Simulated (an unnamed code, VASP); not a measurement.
One calculation of Si16B, two programs

```
Si B
1.0
     0.00000    5.43000    5.43000
     5.43000    0.00000    5.43000
     5.43000    5.43000    0.00000
Si B
16 1
Direct
  0.00000 0.00000 0.00000
  0.12500 0.12500 0.12500
  0.00000 0.00000 0.50000
  0.12500 0.12500 0.62500
  0.00000 0.50000 0.00000
  0.12500 0.62500 0.12500
  0.00000 0.50000 0.50000
  0.12500 0.62500 0.62500
  0.50000 0.00000 0.00000
  0.62500 0.12500 0.12500
  0.50000 0.00000 0.50000
  0.62500 0.12500 0.62500
  0.50000 0.50000 0.00000
  0.62500 0.62500 0.12500
  0.50000 0.50000 0.50000
  0.62500 0.62500 0.62500
  0.37225 0.87642 0.87216
```

Alike in both runs: task relaxation of the atoms; functional PBE; dispersion D3(BJ); k mesh 2 × 2 × 2; occupations fermi-dirac, width 0.02 eV; collinear spin.

|  | VASP | unnamed code |
| --- | --- | --- |
| version | VASP 6.6.1 | unnamed code |
| potentials or method | VASP PAW PBE potentials, release 64 (Si, B) | scalar-relativistic, plane waves, PAW |
| plane-wave cutoff (eV) | 520 | 420 |
| valence electrons in the cell | 67 | 67 |

|  | VASP | unnamed code | unnamed code less VASP |
| --- | --- | --- | --- |
| net moment per atom (μB) | 0.00 | 0.00 | 0.000 |

The unnamed code's warnings: filled band counts differ across k points, seeded moment not kept.

The k mesh is coarse, so the values compare programs but aren't converged.

Run times:

|  | VASP | unnamed code |
| --- | --- | --- |
| wall time | not given | 44 s |
| run on | 4 cores (one MPI rank each) | 1 thread |
| processor | Intel Xeon Platinum 8488C (Sapphire Rapids) | AMD EPYC 7R43 (Zen 3) |
| launch command | `mpirun -np 4 vasp_std > vasp.out` | `dft run input.yaml --threads 1 --pin off --max-ram 3072MiB --backend cpu --events-out ev --progress --plain --runs-dir out` |

Each run was timed once on a host shared with other jobs, which can slow it. The unnamed code's time covers its whole relaxation, of 3 steps. The unnamed code was a development build.
